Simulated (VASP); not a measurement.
Runs of VASP 6.6.1 on BaF2. Symmetry: Fm-3m, No. 225, cubic system. Conventional cell: a = 6.194 Å, b = 6.194 Å, c = 6.194 Å, α = 90.00°, β = 90.00°, γ = 90.00°. Within 3.5 Å of Ba (site symmetry m-3m) lie 8 F at 2.68 Å. F (site symmetry -43m) has 4 Ba at 2.68 Å and 6 F at 3.10 Å within 3.5 Å. 

```csv
level,potentials or basis,k mesh,gap on the mesh (eV),pressure (GPa)
LDA,"VASP PAW LDA potentials, release 64 (Ba_sv, F)",4 × 4 × 4,(a),(b)
PBE,"VASP PAW PBE potentials, release 64 (Ba_sv, F)",2 × 2 × 2,6.83,3.0
PBEsol,"VASP PAW PBE potentials, release 64 (Ba_sv, F)",2 × 2 × 2,(c),0.0
PBE,"VASP PAW PBE potentials, release 64 (Ba_sv, F)",8 × 8 × 8,6.78,2.5
```

Alike in all rows: task single point; no spin polarisation; cell as given; cutoff (eV) 600; smearing gaussian 0.01 eV.

Question: Estimate the missing entries.

Answer: (a) 6.40; (b) -3.3; (c) 6.70.

Caveats: some runs use coarse meshes; spin-orbit coupling is left out, which moves the levels of the heavy elements; the PAW data sets were made with another functional, which shifts forces and pressure a little (at least some runs).

A k mesh can miss the band edges, and the runs leave out spin-orbit coupling on Ba.

Wall-clock times with 3 atoms in the input: PBEsol single point, 9.6 s; LDA single point, 13 s; PBE single point (2 runs), 8 to 39 s each. They ran on one MPI rank of Intel Xeon Platinum 8488C (Sapphire Rapids). Launch command: `mpirun -np 1 vasp_std > vasp.out`. This isn't a like-for-like benchmark. The hosts were shared with other jobs.
